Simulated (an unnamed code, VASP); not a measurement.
BeCd2S3 in VASP and in the unnamed code

```
CELL_PARAMETERS angstrom
4.19504 0.00000 0.00000
-2.09752 3.63301 0.00000
0.00000 0.00000 8.83469
ATOMIC_POSITIONS crystal
Be 0.66667 0.33333 0.00000
Cd 0.33333 0.66667 0.24624
Cd 0.33333 0.66667 0.75376
S 0.66667 0.33333 0.50000
S 0.00000 0.00000 0.00000
S 0.00000 0.00000 0.50000
```

Change from the starting cell: species swapped into the La2CuSi3 type (P-6m2, No. 187).

Alike in both runs: task relaxation of cell and atoms; functional PBE; k mesh 12 × 12 × 4; occupations gaussian, width 0.1 eV; no spin polarisation.

|  | VASP | unnamed code |
| --- | --- | --- |
| version | VASP 6.6.1 | unnamed code |
| potentials or method | VASP PAW PBE potentials, release 64 (Be, Cd, S) | scalar-relativistic, plane waves, PAW |
| plane-wave cutoff (eV) | 550 | 420 |
| valence electrons in the cell | 44 | 60 |

```csv
,VASP,unnamed code,unnamed code less VASP
"gap on the k mesh at the Fermi level, each at its own relaxed structure (eV)",none,none,-
relaxed volume (Å³/atom),26.14,19.45,-6.684
relaxed length of the cell vector where the two differ most in proportion (Å),13.058,7.706,-5.3511
```

A gap of «none» marks a metal or a gap that the smearing closes. One of these differences is far larger than is usual between the two programs; its cause wasn't traced. VASP's potentials hold 44 valence electrons a cell and the unnamed code's 60, so a difference there can come from the potentials and not from the codes.

Noted on VASP's run: the volume moved by over 15 %.

How long it took:

|  | VASP | unnamed code |
| --- | --- | --- |
| wall time | not given | 9.6 min |
| run on | 8 cores (one MPI rank each) | 1 thread |
| processor | Intel Xeon Platinum 8375C (Ice Lake) | Intel Xeon at 2.5 GHz (Skylake/Cascade Lake) |
| launch command | `mpirun -np 8 vasp_std > vasp.out` | `dft run input.yaml --threads 1 --pin off --max-ram 2560MiB --backend cpu --events-out ev --progress --plain --runs-dir out` |

Each run was timed once on a host shared with other jobs, which can slow it. The unnamed code's time covers its whole relaxation, of 11 steps. The unnamed code was a development build. These times show the scale of the cost.
